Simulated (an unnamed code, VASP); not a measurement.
## Two plane-wave programs on LiF

The input INCAR:

```
SYSTEM = LiF
ALGO     = Normal         ! electronic algorithm
EDIFF    = 1E-6           ! SCF threshold, eV
ENCUT    = 520            ! plane-wave cutoff, eV
ISIF     = 2              ! what is computed and relaxed
ISMEAR   = 0              ! smearing method
LASPH    = .TRUE.         ! aspherical terms in the spheres
LCHARG   = .FALSE.        ! write CHGCAR
LREAL    = .FALSE.        ! projectors in reciprocal space
LWAVE    = .FALSE.        ! write WAVECAR
NBANDS   = 18             ! bands
NELM     = 80             ! most SCF steps
PREC     = Accurate       ! precision mode
SIGMA    = 0.05           ! smearing width, eV
```

The input KPOINTS:

```
k-points
0
G
  9 9 6
  0 0 0
```

Contents of POSCAR:

```
LiF
1.0
    2.9182644016      0.0000000000      0.0000000000
   -1.4591322008      2.5272911067      0.0000000000
    0.0000000000      0.0000000000      4.3800230403
Li F
2 2
Direct
    0.3333333333      0.6666666667      0.3839784076
    0.6666666667      0.3333333333      0.8839784076
    0.3333333333      0.6666666667      0.9910195924
    0.6666666667      0.3333333333      0.4910195924
```

Input for the unnamed code:

```yaml
crystal:
  lattice:
    - [2.9182644016, 0.0, 0.0]
    - [-1.4591322008, 2.5272911067, 0.0]
    - [0.0, 0.0, 4.3800230403]
  atoms:
    - { symbol: Li, position: [0.3333333333, 0.6666666667, 0.3839784076] }
    - { symbol: Li, position: [0.6666666667, 0.3333333333, 0.8839784076] }
    - { symbol: F, position: [0.3333333333, 0.6666666667, 0.9910195924] }
    - { symbol: F, position: [0.6666666667, 0.3333333333, 0.4910195924] }
basis:
  ecutwfc: 520.0
kpoints:
  mp_grid: { grid: [9, 9, 6] }
hamiltonian:
  xc: lda
scf:
  occupations: { method: gaussian, width: 0.05 }
output:
  forces: true
  stress: true
  eigenvalues: true
```

Alike in both runs: task single point; functional LDA; k mesh 9 × 9 × 6; occupations gaussian, width 0.05 eV; no spin polarisation.

```csv
,VASP,unnamed code
version,VASP 6.6.1,unnamed code
potentials or method,"VASP PAW LDA potentials, release 64 (Li_sv, F)","scalar-relativistic, plane waves, PAW"
plane-wave cutoff (eV),520,520
valence electrons in the cell,20,20
```

|  | VASP | unnamed code | unnamed code less VASP |
| --- | --- | --- | --- |
| gap on the k mesh at the Fermi level (eV) | 8.60 | 8.62 | +0.018 |
| least direct gap on the mesh (eV) | 8.60 | 8.62 | +0.018 |
| rms of the force components (eV/Å) | 0.146 | 0.143 | -0.0031 |

LDA's correlation is that of Perdew and Zunger in VASP and of Perdew and Wang (1992) in the unnamed code. Atom by atom the forces differ by 0.003 eV/Å (rms over components).

Noted on VASP's run: the cutoff is under 1.25 times that of the potentials, so the pressure is a little rough.

Time and hardware:

- unnamed code: 0.72 s of wall time on 1 thread of an AMD EPYC 9R45 (Zen 5), started by `dft run input.yaml --threads 1 --pin off --max-ram 2048MiB --backend cpu --events-out ev --progress --plain --runs-dir out`.

Each run was timed once on a shared host, so it is rough. A time includes anything else that the run computed. The unnamed code was a development build.
